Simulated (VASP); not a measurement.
Wanted: the native input for a VASP 6.6.1 run.

- Task: single point
- Functional: PBEsol
- Potentials or basis: VASP PAW PBE potentials, release 64 (Bi_d, Se)
- Cutoff: 520 eV
- k mesh: 6 × 6 × 6
- Occupations: fermi-dirac, width 0.03 eV
- Spin: no spin polarisation
- Dipole correction: no
- Further INCAR settings: ALGO = Normal; EDIFF = 1e-06; NBANDS = 32

The structure of Bi2Se3 lies in POSCAR:

```
Bi2Se3
1.0
    2.0177927434      1.1378965301      9.5289926001
   -2.1252058502      1.1586115231      9.5497075931
   -0.0357668432     -2.4396880033      9.5572898068
Bi Se
2 3
Direct
    0.4008000000      0.4008000000      0.4008000000
    0.5992000000      0.5992000000      0.5992000000
    0.0000000000      0.0000000000      0.0000000000
    0.2117000000      0.2117000000      0.2117000000
    0.7883000000      0.7883000000      0.7883000000
```

This cell differs from its parent crystal: equal xy, yz and zx shear strains of -1 %.

The input as run:

INCAR

```
SYSTEM = Bi2Se3
  PREC = Accurate
  ENCUT = 520
  EDIFF = 1E-6
  ISMEAR = -1
  SIGMA = 0.03
  LREAL = .FALSE.
  LASPH = .TRUE.
  NELM = 80
  ALGO = Normal
  ISIF = 2
  LWAVE = .FALSE.
  LCHARG = .FALSE.
  GGA = PS
  NBANDS = 32
```

KPOINTS

```
regular mesh
0
G
  6 6 6
  0 0 0
```

Potentials or basis: VASP PAW PBE potentials, release 64 (Bi_d, Se).

Command:

```bash
$ cat potpaw_PBE.64/Bi_d/POTCAR potpaw_PBE.64/Se/POTCAR > POTCAR
$ mpirun -np 1 vasp_std > vasp.out
```

It gave:

| Quantity | Value |
| --- | --- |
| Pressure | -0.3 GPa |
| Largest force | 0.194 eV/Å |
| Band gap on the k mesh | 0.14 eV |

Caveat: the cell differs from its parent crystal (equal xy, yz and zx shear strains of -1 %); the PAW data sets were made with another functional, which shifts forces and pressure a little; spin-orbit coupling is left out, which moves the levels of the heavy elements.

Run time: 24 min on 1 thread of Intel(R) Xeon(R) 6975P-C (Granite Rapids) (shared host), peak memory 1.2 GiB.
